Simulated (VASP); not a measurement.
# CsSrCd3As3 (P6/mmm) in VASP: single point with PBE

Aim: the single point of CsSrCd3As3 with PBE.

Program: VASP 6.6.1. These are calculated values, not measurements. Logs are shortened: lines on timing, memory, paths and dates and some standing lists are left out, and cuts for length are marked.

## 1. The cell of the first run

Symmetry: P6/mmm, No. 191, hexagonal system. The conventional cell has a = 6.605 Å, b = 6.605 Å, c = 5.962 Å, α = 90.00°, β = 90.00°, γ = 120.00°. Within 3.9 Å of Cs (site symmetry 6/mmm) lie 2 Sr at 2.98 Å and 6 Cd at 3.30 Å. Within 3.9 Å of Sr (site symmetry 6/mmm) lie 2 Cs at 2.98 Å and 6 As at 3.30 Å. Cd (site symmetry mmm) has 2 As at 2.98 Å and 2 Cs at 3.30 Å and 4 Cd at 3.30 Å within 3.9 Å. As (site symmetry mmm) has 2 Cd at 2.98 Å and 2 Sr at 3.30 Å and 4 As at 3.30 Å within 3.9 Å.

The cell was generated, and may not be a known phase.

## 2. Single point, PBE

The input, INCAR:

```
SYSTEM = CsSrCd3As3
  PREC = Accurate
  ENCUT = 500
  EDIFF = 1E-6
  ISMEAR = 0
  SIGMA = 0.2
  LREAL = .FALSE.
  LASPH = .TRUE.
  NELM = 120
  ALGO = Normal
  ISIF = 2
  LWAVE = .FALSE.
  LCHARG = .FALSE.
  GGA = PE
  NBANDS = 45
  GGA_COMPAT = .FALSE.
```

The input, KPOINTS:

```
regular mesh
0
G
  3 3 2
  0 0 0
```

The input, POSCAR:

```
CsSrCd3As3
1.0
    6.6050939184      0.0000000000      0.0000000000
   -3.3025469592      5.7201791278      0.0000000000
    0.0000000000      0.0000000000      5.9621392109
Cs Sr Cd As
1 1 3 3
Direct
    0.0000000000      0.0000000000      0.5000000000
    0.0000000000      0.0000000000      0.0000000000
    0.5000000000      0.0000000000      0.5000000000
    0.0000000000      0.5000000000      0.5000000000
    0.5000000000      0.5000000000      0.5000000000
    0.5000000000      0.0000000000      0.0000000000
    0.0000000000      0.5000000000      0.0000000000
    0.5000000000      0.5000000000      0.0000000000
```

Potentials or basis: VASP PAW PBE potentials, release 64 (Cs_sv, Sr_sv, Cd, As).

The run is started by

```console
cat potpaw_PBE.64/Cs_sv/POTCAR potpaw_PBE.64/Sr_sv/POTCAR potpaw_PBE.64/Cd/POTCAR potpaw_PBE.64/As/POTCAR > POTCAR
mpirun -np 1 vasp_std > vasp.out
```

OUTCAR:

```text
SYSTEM = CsSrCd3As3
   PREC = Accurate
   ENCUT = 500
   EDIFF = 1E-6
   ISMEAR = 0
   LREAL = .FALSE.
   LASPH = .TRUE.
   NELM = 120
   ISIF = 2
   GGA = PE

 ion  position               nearest neighbor table
   1  0.000  0.000  0.500-   2 2.98   2 2.98   3 3.30   3 3.30   4 3.30   4 3.30   5 3.30   5 3.30

   2  0.000  0.000  0.000-   1 2.98   1 2.98   6 3.30   6 3.30   7 3.30   7 3.30   8 3.30   8 3.30
                             3 4.45   3 4.45   3 4.45   3 4.45   5 4.45   4 4.45   4 4.45   4 4.45
   3  0.500  0.000  0.500-   6 2.98   6 2.98   1 3.30   1 3.30   5 3.30   5 3.30   4 3.30   4 3.30
                             2 4.45   2 4.45   2 4.45   2 4.45
   4  0.000  0.500  0.500-   7 2.98   7 2.98   5 3.30   5 3.30   1 3.30   1 3.30   3 3.30   3 3.30
                             2 4.45   2 4.45   2 4.45   2 4.45
   5  0.500  0.500  0.500-   8 2.98   8 2.98   4 3.30   4 3.30   1 3.30   3 3.30   3 3.30   1 3.30
                             2 4.45   2 4.45   2 4.45   2 4.45
   6  0.500  0.000  0.000-   3 2.98   3 2.98   2 3.30   2 3.30
   7  0.000  0.500  0.000-   4 2.98   4 2.98   2 3.30   2 3.30
   8  0.500  0.500  0.000-   5 2.98   5 2.98   2 3.30   2 3.30

  LATTYP: Found a hexagonal cell.
 ALAT       =     6.6050939184
 C/A-ratio  =     0.9026577494

  Lattice vectors:

 A1 = (   6.6050939184,   0.0000000000,   0.0000000000)
 A2 = (  -3.3025469592,   5.7201791278,   0.0000000000)
 A3 = (   0.0000000000,   0.0000000000,   5.9621392109)

Analysis of symmetry for initial positions (statically):
=====================================================================
 Subroutine PRICEL returns:
 Original cell was already a primitive cell.

 Routine SETGRP: Setting up the symmetry group for a
 hexagonal supercell.

 Subroutine GETGRP returns: Found 24 space group operations
 (whereof 24 operations were pure point group operations)
 out of a pool of 24 trial point group operations.

The static configuration has the point symmetry D_6h.

Analysis of symmetry for dynamics (positions and initial velocities):
=====================================================================
 Subroutine PRICEL returns:
 Original cell was already a primitive cell.

 Routine SETGRP: Setting up the symmetry group for a
 hexagonal supercell.

 Subroutine GETGRP returns: Found 24 space group operations
 (whereof 24 operations were pure point group operations)
 out of a pool of 24 trial point group operations.

The dynamic configuration has the point symmetry D_6h.

 Subroutine INISYM returns: Found 24 space group operations
 (whereof 24 operations are pure point group operations),
 and found     1 'primitive' translations

----------------------------------------------------------------------------------------

                                     Primitive cell

  volume of cell :     225.2635

  direct lattice vectors                    reciprocal lattice vectors
     6.605093918  0.000000000  0.000000000     0.151398301  0.087409850  0.000000000
    -3.302546959  5.720179128  0.000000000     0.000000000  0.174819700  0.000000000
     0.000000000  0.000000000  5.962139211     0.000000000  0.000000000  0.167725034

  length of vectors
     6.605093918  6.605093918  5.962139211     0.174819700  0.174819700  0.167725034

  position of ions in fractional coordinates (direct lattice)
     0.000000000  0.000000000  0.500000000
     0.000000000  0.000000000  0.000000000
     0.500000000  0.000000000  0.500000000
     0.000000000  0.500000000  0.500000000
     0.500000000  0.500000000  0.500000000
     0.500000000  0.000000000  0.000000000
     0.000000000  0.500000000  0.000000000
     0.500000000  0.500000000  0.000000000

  ion indices of the primitive-cell ions
   primitive index   ion index
                 1           1
                 2           2
                 3           3
                 4           4
                 5           5
                 6           6
                 7           7
                 8           8

----------------------------------------------------------------------------------------

 KPOINTS: regular mesh

Automatic generation of k-mesh.
 Grid dimensions read from file:
 generate k-points for:    3    3    2

 Generating k-lattice:

  Cartesian coordinates                     Fractional coordinates (reciprocal lattice)
     0.050466100  0.029136617  0.000000000     0.333333333  0.000000000  0.000000000
     0.000000000  0.058273233  0.000000000     0.000000000  0.333333333  0.000000000
     0.000000000  0.000000000  0.083862517     0.000000000  0.000000000  0.500000000

  Length of vectors
     0.058273233  0.058273233  0.083862517

  Shift w.r.t. Gamma in fractional coordinates (k-lattice)
     0.000000000  0.000000000  0.000000000

 Subroutine IBZKPT returns following result:
 ===========================================

 Found      6 irreducible k-points:

 Following reciprocal coordinates:
            Coordinates               Weight
  0.000000  0.000000  0.000000      1.000000
  0.333333 -0.000000  0.000000      6.000000
  0.333333  0.333333  0.000000      2.000000
  0.000000  0.000000  0.500000      1.000000
  0.333333 -0.000000  0.500000      6.000000
  0.333333  0.333333  0.500000      2.000000
   k-points           NKPTS =      6   k-points in BZ     NKDIM =      6   number of bands    NBANDS=     45
   number of dos      NEDOS =    301   number of ions     NIONS =      8
   total plane-waves  NPLWV = 110592
   dimension x,y,z NGX =    48 NGY =   48 NGZ =   48
   dimension x,y,z NGXF=    96 NGYF=   96 NGZF=   96
   ions per type =               1   1   3   3
   NGX,Y,Z   is equivalent  to a cutoff of  12.08, 12.08, 13.38 a.u.
   NGXF,Y,Z  is equivalent  to a cutoff of  24.16, 24.16, 26.77 a.u.
 SYSTEM =  CsSrCd3As3
   PREC   = accura    normal or accurate (medium, high low for compatibility)
   ISTART =      0    job   : 0-new  1-cont  2-samecut
   ICHARG =      2    charge: 1-file 2-atom 10-const
   ISPIN  =      1    spin polarized calculation?
   LNONCOLLINEAR =      F non collinear calculations
   LSORBIT =      F    spin-orbit coupling
   LASPH  =      T    aspherical Exc in radial PAW
   ENCUT  =  500.0 eV  36.75 Ry    6.06 a.u.  12.04 12.04 10.87*2*pi/ulx,y,z
   NELM   =    120;   NELMIN=  2; NELMDL= -5     # of ELM steps
   EDIFF  = 0.1E-05   stopping-criterion for ELM
   LREAL  =      F    real-space projection
   EDIFFG = 0.1E-04   stopping-criterion for IOM
   NSW    =      0    number of steps for IOM
   IBRION =     -1    ionic relax: 0-MD 1-quasi-New 2-CG
   NFREE  =      0    steps in history (QN), initial steepest desc. (CG)
   ISIF   =      2    stress and relaxation
   ISYM   =      2    0-nonsym 1-usesym 2-fastsym
   POTIM  = 0.5000    time-step for ionic-motion
   TEBEG  =    0.0;   TEEND  =   0.0 temperature during run
   PSTRESS=    0.0 pullay stress
   NELECT =      70.0000    total number of electrons
   NUPDOWN=      -1.0000    fix difference up-down
   EMIN   =  10.00;   EMAX   =-10.00  energy-range for DOS
   EFERMI =   0.00;   METHOD = LEGACY
   ISMEAR =     0;   SIGMA  =   0.20  broadening in eV -4-tet -1-fermi 0-gaus
   EFERMI_NEDOS =   21; number of points for ismear=-14 and -15
   IALGO  =     38    algorithm
   IMIX   =      4    mixing-type and parameters
     AMIX     =   0.40;   BMIX     =  1.00
     AMIX_MAG =   1.60;   BMIX_MAG =  1.00
  volume/ion in A,a.u.               =      28.16       190.02
  Fermi-wavevector in a.u.,A,eV,Ry     =   1.108861  2.095444 16.729364  1.229574
  Thomas-Fermi vector in A             =   2.245394
   LORBIT       =      0    0 simple, 1 ext, 2 COOP (PROOUT), +10 PAW based schemes
   GGA     = PE    functional components
   LHFCALC =     F    Hartree Fock is set to
   AEXX    =    0.0000 exact exchange contribution
   IVDW    =     0    specifies the selected vdW correction
   LEPSILON=     F    determine dielectric tensor
   LRPA    =     F    only Hartree local field effects (RPA)
 non-spin polarized calculation
 Gauss-broadening in eV      SIGMA  =   0.20
  energy-cutoff  :      500.00
  volume of cell :      225.26
 maximum number of plane-waves:      5738
   NGX = 25   NGY = 25   NGZ = 21

 number of electron      69.9999998 magnetization

 Free energy of the ion-electron system (eV)
  ---------------------------------------------------
  ext. energy  EPLUGINS =         0.00000000
  ---------------------------------------------------
  free energy    TOTEN  =       -17.24045373 eV

  energy without entropy =      -17.22211910  energy(sigma->0) =      -17.23128642

 E-fermi :   3.1666     XC(G=0):  -9.5005

 val. band max:        2.8880487759   @ k =   0.3333  -0.0000   0.5000
 cond. band min:       3.3832945870   @ k =   0.0000   0.0000   0.0000
 fundamental gap:      0.4952458110
 Fermi energy:         3.1665646895

 k-point     1 :       0.0000    0.0000    0.0000
  band No.  band energies     occupation
      1     -33.3933      2.00000
      2     -20.7251      2.00000
      3     -16.1529      2.00000
      4     -15.2332      2.00000
      5     -15.2332      2.00000
      6      -8.3114      2.00000
[... 37 lines left out ...]
     44       5.7926      0.00000
     45       5.7926      0.00000

 k-point     2 :       0.3333   -0.0000    0.0000
  band No.  band energies     occupation
      1     -33.3933      2.00000
      2     -20.7222      2.00000
      3     -16.1527      2.00000
      4     -15.2405      2.00000
      5     -15.2353      2.00000
      6      -8.0812      2.00000
[... 37 lines left out ...]
     44       5.9248      0.00000
     45       6.4981      0.00000

 k-point     3 :       0.3333    0.3333    0.0000
  band No.  band energies     occupation
      1     -33.3933      2.00000
      2     -20.7207      2.00000
      3     -16.1527      2.00000
      4     -15.2402      2.00000
      5     -15.2402      2.00000
      6      -7.9217      2.00000
[... 37 lines left out ...]
     44       6.2399      0.00000
     45       7.5979      0.00000

 k-point     4 :       0.0000    0.0000    0.5000
  band No.  band energies     occupation
      1     -33.3919      2.00000
      2     -20.8309      2.00000
      3     -15.7875      2.00000
      4     -15.2298      2.00000
      5     -15.2298      2.00000
      6      -8.4551      2.00000
[... 37 lines left out ...]
     44       6.3823      0.00000
     45       6.3823      0.00000

 k-point     5 :       0.3333   -0.0000    0.5000
  band No.  band energies     occupation
      1     -33.3919      2.00000
      2     -20.8281      2.00000
      3     -15.7872      2.00000
      4     -15.2368      2.00000
      5     -15.2318      2.00000
      6      -8.3588      2.00000
[... 37 lines left out ...]
     44       6.1820      0.00000
     45       6.3890      0.00000

 k-point     6 :       0.3333    0.3333    0.5000
  band No.  band energies     occupation
      1     -33.3919      2.00000
      2     -20.8266      2.00000
      3     -15.7871      2.00000
      4     -15.2365      2.00000
      5     -15.2365      2.00000
      6      -8.3310      2.00000
[... 37 lines left out ...]
     44       6.3667      0.00000
     45       6.4285      0.00000

------------------------ aborting loop because EDIFF is reached ----------------------------------------

  FORCE on cell =-STRESS in cart. coord.  units (eV):
  Direction    XX          YY          ZZ          XY          YZ          ZX
  --------------------------------------------------------------------------------------
  -------------------------------------------------------------------------------------
  Total        0.9547898      0.9547898     -0.2170543      0.0000000      0.0000000     -0.0000000
  in kB        6.7909045      6.7909045     -1.5437898      0.0000000      0.0000000     -0.0000000
  external PRESSURE =       4.0126730 kB  Pullay stress =       0.0000000 kB

 VOLUME and BASIS-vectors are now :
 -----------------------------------------------------------------------------
  energy-cutoff  :      500.00
  volume of cell :      225.26
      direct lattice vectors                 reciprocal lattice vectors
     6.605093918  0.000000000  0.000000000     0.151398301  0.087409850  0.000000000
    -3.302546959  5.720179128  0.000000000     0.000000000  0.174819700  0.000000000
     0.000000000  0.000000000  5.962139211     0.000000000  0.000000000  0.167725034

 POSITION                                       TOTAL-FORCE (eV/Angst)
 -----------------------------------------------------------------------------------
      0.00000      0.00000      2.98107        -0.000000      0.000000      0.000000
      0.00000      0.00000      0.00000        -0.000000      0.000000      0.000000
      3.30255      0.00000      2.98107        -0.000000      0.000000      0.000000
     -1.65127      2.86009      2.98107        -0.000000      0.000000      0.000000
      1.65127      2.86009      2.98107        -0.000000      0.000000      0.000000
      3.30255      0.00000      0.00000        -0.000000      0.000000      0.000000
     -1.65127      2.86009      0.00000        -0.000000      0.000000      0.000000
      1.65127      2.86009      0.00000         0.000000      0.000000      0.000000
 -----------------------------------------------------------------------------------
    total drift:                                0.000000      0.000000     -0.000000

  FREE ENERGIE OF THE ION-ELECTRON SYSTEM (eV)
  ---------------------------------------------------
  free  energy   TOTEN  =       -17.2404537319 eV

  energy  without entropy=      -17.2221191048  energy(sigma->0) =      -17.23128642
```

It took 73 s on 1 thread of Intel Xeon (Emerald Rapids), shared host; peak memory 0.35 GiB.

Results:

```
Free energy            : -17.2405 eV
Pressure               : 0.4 GPa
Band gap on the k mesh : zero (bands 35 and 36 overlap by 1.56 eV)
```

Caveat: the k points lie up to 0.53 Å⁻¹ apart, too coarse for converged energies and pressures of a metal; spin-orbit coupling is left out, which moves the levels of the heavy elements.

The gap in the log of VASP goes by the Fermi energy; the results here count the filled bands.